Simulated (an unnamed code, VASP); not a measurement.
**Te2Mo in VASP and in the unnamed code**

```xyz
3
Lattice="3.5614 0.0000 0.0000 -1.7807 3.0842 0.0000 0.0000 0.0000 31.5342" Properties=species:S:1:pos:R:3 pbc="T T T"
Mo    0.0000    2.0562    9.0000
Te    1.7807    1.0281   10.7890
Te    1.7807    1.0281    7.2110
```

Alike in both runs: task single point; functional PBE; k mesh 12 × 12 × 1; no spin polarisation.

|  | VASP | unnamed code |
| --- | --- | --- |
| version | VASP 6.6.1 | unnamed code |
| potentials or method | VASP PAW PBE potentials, release 64 (Mo_sv, Te) | plane waves, PAW |
| plane-wave cutoff (eV) | 520 | 420 |
| occupations | gaussian, width 0.01 eV | fixed |
| valence electrons in the cell | 26 | 46 |

The unnamed code gave:

| Property | Result |
| --- | --- |
| gap on the k mesh at the Fermi level (eV) | 1.05 |
| rms of the force components (eV/Å) | 0.106 |

What did VASP give for the same quantities?

gap on the k mesh at the Fermi level (eV): 1.05; rms of the force components (eV/Å): 0.113.

Atom by atom the forces differ by 0.007 eV/Å (rms over components). VASP's potentials hold 26 valence electrons a cell and the unnamed code's 46, so a difference there can come from the potentials and not from the codes.

Spin-orbit coupling is off throughout.

Cost of the runs:

- unnamed code: 8.6 s of wall time on 2 threads of an Intel Xeon Platinum 8488C (Sapphire Rapids), started by `dft run input.yaml --threads 2 --pin off --max-ram 2764MiB --backend cpu --events-out ev --progress --plain --runs-dir out`.

Each time is that of a single run on a shared host, so it is rough. A run may also have computed things that aren't shown. The unnamed code was a development build. These times show the scale of the cost.
